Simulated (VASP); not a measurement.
# Pd: single point with PBE

Crystal: Pd.

```
Pd
1.0
    -1.56965    1.56965    1.56965
     1.56965   -1.56965    1.56965
     1.56965    1.56965   -1.56965
Pd
1
Direct
  0.00000 0.00000 0.00000
```

This isn't the form of Pd at room conditions, which is fcc.

* Program: VASP 6.6.1
* Task: single point
* Functional: PBE
* Potentials or basis: VASP PAW PBE potentials, release 64 (Pd)
* Cutoff: 500 eV
* k mesh: 19 × 19 × 19
* Occupations: fermi-dirac, width 0.08 eV
* Spin: no spin polarisation
* Dipole correction: no
* Further INCAR settings: ALGO = Normal; EDIFF = 1e-06; NBANDS = 11

- Pressure: -0.3 GPa
- Band gap on the k mesh: zero (bands 5 and 6 overlap by 1.50 eV)

Levels at points of the mesh, in eV from the Fermi level:
```tsv
k point	band 2	band 3	band 4	band 5	band 6	band 7	band 8	band 9
(0.00, 0.00, 0.00)	-2.75	-2.75	-2.75	-0.90	-0.90	19.28	19.28	19.28
```

It took 21 s on 1 thread of Intel(R) Xeon(R) Processor (Emerald Rapids) (shared host), peak memory 0.15 GiB.
